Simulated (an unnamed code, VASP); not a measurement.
# NaV2F5: VASP beside the unnamed code

File INCAR:

```
PREC     = Accurate       # precision mode
ENCUT    = 520            # plane-wave cutoff, eV
EDIFF    = 1E-6           # SCF threshold, eV
ISMEAR   = -1             # smearing method
SIGMA    = 0.1            # smearing width, eV
LREAL    = Auto         
LASPH    = True           # aspherical terms in the spheres
NELM     = 100            # most SCF steps
ALGO     = Normal         # electronic algorithm
ISIF     = 2              # what is computed and relaxed
LWAVE    = False          # write WAVECAR
LCHARG   = False          # write CHGCAR
GGA      = PE             # functional
NBANDS   = 82             # bands
```

The input KPOINTS:

```
Automatic mesh
0
Gamma
  2 5 4
```

Contents of POSCAR:

```
NaV2F5
1.0
   12.2130010000     -0.1505220000     -0.2869060000
   -0.0481620000      3.7799350000      0.0803370000
   -0.1189650000      0.1041100000      4.9119090000
F Na V
10 2 4
Direct
    0.2603130000      0.2603950000      0.9984640000
    0.7524970000      0.7195540000      0.0053530000
    0.9378350000      0.2699240000      0.0170010000
    0.5637860000      0.2524790000      0.0104390000
    0.4254030000      0.7266100000      0.9565100000
    0.0715910000      0.7475590000      0.9559780000
    0.1207820000      0.2684530000      0.4685850000
    0.3779220000      0.2399520000      0.4628040000
    0.6051660000      0.7731540000      0.5418280000
    0.8865310000      0.7204870000      0.5658950000
    0.7611400000      0.2220170000      0.3822450000
    0.2511170000      0.7597040000      0.6336160000
    0.0950470000      0.2342920000      0.1212640000
    0.4031620000      0.2656440000      0.1496030000
    0.5987700000      0.7783770000      0.8679240000
    0.9260780000      0.7490180000      0.9344440000
```

Input for the unnamed code:

```yaml
crystal:
  lattice:
    - [12.213001, -0.150522, -0.286906]
    - [-0.048162, 3.779935, 0.080337]
    - [-0.118965, 0.10411, 4.911909]
  atoms:
    - { symbol: F, position: [0.260313, 0.260395, 0.998464] }
    - { symbol: F, position: [0.752497, 0.719554, 0.005353] }
    - { symbol: F, position: [0.937835, 0.269924, 0.017001] }
    - { symbol: F, position: [0.563786, 0.252479, 0.010439] }
    - { symbol: F, position: [0.425403, 0.72661, 0.95651] }
    - { symbol: F, position: [0.071591, 0.747559, 0.955978] }
    - { symbol: Na, position: [0.76114, 0.222017, 0.382245] }
    - { symbol: Na, position: [0.251117, 0.759704, 0.633616] }
    - { symbol: V, position: [0.095047, 0.234292, 0.121264] }
    - { symbol: V, position: [0.403162, 0.265644, 0.149603] }
    - { symbol: V, position: [0.59877, 0.778377, 0.867924] }
    - { symbol: V, position: [0.926078, 0.749018, 0.934444] }
    - { symbol: F, position: [0.120782, 0.268453, 0.468585] }
    - { symbol: F, position: [0.377922, 0.239952, 0.462804] }
    - { symbol: F, position: [0.605166, 0.773154, 0.541828] }
    - { symbol: F, position: [0.886531, 0.720487, 0.565895] }
kpoints:
  mp_grid: { grid: [2, 5, 4], shift: [0.0, 0.0, 0.0] }
magnetization:
  spin_polarized: false
scf:
  occupations: { method: fermi_dirac }
  lower_state_search: "off"
  max_iter: 200
hamiltonian:
  pseudopotentials: { kind: paw }
  xc: pbe
basis:
  ecutwfc: 420
  fft_grid_basis: typed
output:
  forces: true
  stress: true
  eigenvalues: true
  populations: true
  elf: true
  write_potential: true
  volumetric_format: npy
  dos:
    e_range: [-12, 8]
    de: 0.05
    projected: { site_lists: { F: [F], Na: [Na], V: [V] } }
checkpoint:
  read: saved_state
```

Alike in both runs: task single point; functional PBE; k mesh 2 × 5 × 4; no spin polarisation.

|  | VASP | unnamed code |
| --- | --- | --- |
| version | VASP 6.6.1 | unnamed code |
| potentials or method | VASP PAW PBE potentials, release 64 (F, Na_pv, V_sv), cutoff 520 eV | PAW plane waves |
| occupations | fermi-dirac, width 0.1 eV | fermi-dirac |
| valence electrons in the cell | 136 | 140 |

```tsv
	VASP	unnamed code	unnamed code less VASP
pressure (GPa)	14.5	13.8	-0.77
rms of the force components (eV/Å)	2.871	2.672	-0.1991
```

VASP's potentials hold 136 valence electrons a cell and the unnamed code's 140, so a difference there can come from the potentials and not from the codes.
